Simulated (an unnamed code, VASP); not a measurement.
# MnSi: VASP beside the unnamed code

File INCAR:

```
SYSTEM = MnSi
ALGO = Normal ; EDIFF = 1E-6
ENCUT = 680 ; GGA = PE
GGA_COMPAT = .FALSE. ; ISIF = 2
ISMEAR = -1 ; ISPIN = 2
LASPH = .TRUE. ; LCHARG = .FALSE.
LDAU = .TRUE. ; LDAUJ = 0 0
LDAUL = 2 -1 ; LDAUPRINT = 1
LDAUTYPE = 2 ; LDAUU = 4.6 0
LMAXMIX = 4 ; LORBIT = 11
LREAL = .FALSE. ; LWAVE = .FALSE.
MAGMOM = 4.5 4.5 4.5 4.5 0 0 0 0 ; NBANDS = 52
NELM = 200 ; PREC = Accurate
SIGMA = 0.05
```

File KPOINTS:

```
k-points
0
G
  5 5 5
  0 0 0
```

File POSCAR:

```
MnSi
1.0
    4.5580000000      0.0000000000      0.0000000000
    0.0000000000      4.5580000000      0.0000000000
    0.0000000000      0.0000000000      4.5580000000
Mn Si
4 4
Direct
    0.1380000000      0.1380000000      0.1380000000
    0.3620000000      0.8620000000      0.6380000000
    0.6380000000      0.3620000000      0.8620000000
    0.8620000000      0.6380000000      0.3620000000
    0.8450000000      0.8450000000      0.8450000000
    0.6550000000      0.1550000000      0.3450000000
    0.3450000000      0.6550000000      0.1550000000
    0.1550000000      0.3450000000      0.6550000000
```

Input for the unnamed code:

```yaml
crystal:
  lattice:
    - [4.558, 0.0, 0.0]
    - [0.0, 4.558, 0.0]
    - [0.0, 0.0, 4.558]
  atoms:
    - { symbol: Mn, position: [0.138, 0.138, 0.138], spin: 4.5 }
    - { symbol: Mn, position: [0.362, 0.862, 0.638], spin: 4.5 }
    - { symbol: Mn, position: [0.638, 0.362, 0.862], spin: 4.5 }
    - { symbol: Mn, position: [0.862, 0.638, 0.362], spin: 4.5 }
    - { symbol: Si, position: [0.845, 0.845, 0.845] }
    - { symbol: Si, position: [0.655, 0.155, 0.345] }
    - { symbol: Si, position: [0.345, 0.655, 0.155] }
    - { symbol: Si, position: [0.155, 0.345, 0.655] }
magnetization:
  spin_polarized: true
hamiltonian:
  xc: pbe
  pseudopotentials: { kind: paw }
  hubbard: { sites: [{ species: Mn, l: d, u_eff: 4.6 }] }
basis:
  ecutwfc: 420
kpoints:
  mp_grid: { grid: [5, 5, 5] }
scf:
  occupations: { method: fermi_dirac, width: 0.05 }
  lower_state_search: "off"
output:
  forces: true
  stress: true
```

Alike in both runs: task single point; functional PBE; k mesh 5 × 5 × 5; occupations fermi-dirac, width 0.05 eV; collinear spin; Hubbard terms Mn d U = 4.6 eV.

|  | VASP | unnamed code |
| --- | --- | --- |
| version | VASP 6.6.1 | unnamed code |
| potentials or method | VASP PAW PBE potentials, release 64 (Mn_sv, Si) | PAW, plane waves, scalar-relativistic |
| plane-wave cutoff (eV) | 680 | 420 |
| valence electrons in the cell | 76 | 76 |

|  | VASP | unnamed code | unnamed code less VASP |
| --- | --- | --- | --- |
| pressure (GPa) | 22.6 | 23.5 | +0.87 |
| rms of the force components (eV/Å) | 0.277 | 0.233 | -0.0444 |
| net moment per atom (μB) | 1.34 | 1.34 | -0.001 |
| size of the moment on the site where the two differ most (μB) | 3.10 | 2.96 | -0.145 |

Site moments also hang on the region over which each program counts them. The programs project onto different local orbitals, so the same U acts differently, and such runs can settle in different states. Atom by atom the forces differ by 0.061 eV/Å (rms over components). The unnamed code's warnings: filled band counts differ across k points.
